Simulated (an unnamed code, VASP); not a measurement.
One calculation of ZnO, two programs

Contents of INCAR:

```
SYSTEM = ZnO
ALGO     = Normal         ! electronic algorithm
EDIFF    = 1E-7           ! SCF threshold, eV
ENCUT    = 520            ! plane-wave cutoff, eV
ISIF     = 2              ! what is computed and relaxed
ISMEAR   = 0              ! smearing method
LASPH    = .TRUE.         ! aspherical terms in the spheres
LCHARG   = .TRUE.         ! write CHGCAR
LELF     = .TRUE.         ! ELF
LREAL    = .FALSE.        ! projectors in reciprocal space
LVHAR    = .TRUE.       
LWAVE    = .FALSE.        ! write WAVECAR
NBANDS   = 26             ! bands
NELM     = 60             ! most SCF steps
PREC     = Accurate       ! precision mode
SIGMA    = 0.05           ! smearing width, eV
```

KPOINTS

```
k-points
0
G
  12 12 6
  0 0 0
```

Contents of POSCAR:

```
ZnO
1.0
    3.2770068899      0.0000000000      0.0000000000
   -1.6385034449      2.8379712150      0.0000000000
    0.0000000000      0.0000000000      4.8745477487
Zn O
2 2
Direct
    0.3333333333      0.6666666667      0.0018514197
    0.6666666667      0.3333333333      0.5018514197
    0.3333333333      0.6666666667      0.3576412361
    0.6666666667      0.3333333333      0.8576412361
```

Input for the unnamed code:

```yaml
crystal:
  lattice:
    - [3.2770068899, 0.0, 0.0]
    - [-1.6385034449, 2.837971215, 0.0]
    - [0.0, 0.0, 4.8745477487]
  atoms:
    - { symbol: Zn, position: [0.3333333333, 0.6666666667, 0.0018514197] }
    - { symbol: Zn, position: [0.6666666667, 0.3333333333, 0.5018514197] }
    - { symbol: O, position: [0.3333333333, 0.6666666667, 0.3576412361] }
    - { symbol: O, position: [0.6666666667, 0.3333333333, 0.8576412361] }
basis:
  ecutwfc: 520.0
kpoints:
  mp_grid: { grid: [12, 12, 6] }
hamiltonian:
  xc: lda
  pseudopotentials: { kind: paw, paw: { folder: soft_1 } }
scf:
  occupations: { method: gaussian, width: 0.05 }
output:
  forces: true
  stress: true
  eigenvalues: true
```

Alike in both runs: task single point; functional LDA; k mesh 12 × 12 × 6; occupations gaussian, width 0.05 eV; no spin polarisation.

|  | VASP | unnamed code |
| --- | --- | --- |
| version | VASP 6.6.1 | unnamed code |
| potentials or method | VASP PAW LDA potentials, release 64 (Zn, O), cutoff 520 eV | scalar-relativistic, plane waves, PAW |
| valence electrons in the cell | 36 | 36 |

```csv
,VASP,unnamed code,unnamed code less VASP
gap on the k mesh at the Fermi level (eV),0.80,0.79,-0.012
least direct gap on the mesh (eV),0.80,0.79,-0.012
pressure (GPa),9.1,7.6,-1.52
"traceless stress, the component that is largest in VASP (GPa)",33.70,32.16,-1.536
rms of the force components (eV/Å),1.909,1.813,-0.0955
```

LDA's correlation is that of Perdew and Zunger in VASP and of Perdew and Wang (1992) in the unnamed code. Atom by atom the forces differ by 0.095 eV/Å (rms over components).

Run times:

|  | unnamed code | VASP |
| --- | --- | --- |
| wall time | 24 s | not given |
| run on | 1 thread | 1 core |
| processor | Arm Neoverse N1 | AMD EPYC 9R14 (Zen 4) |
| launch command | `dft run input.yaml --threads 1 --pin off --max-ram 2048MiB --backend cpu --events-out ev --progress --plain --runs-dir out` | `mpirun -np 1 vasp_std > vasp.out` |

Each time is that of a single run on a host shared with other jobs, which can slow it. A time includes anything else that the run computed. The unnamed code was a development build. These times show the scale of the cost.
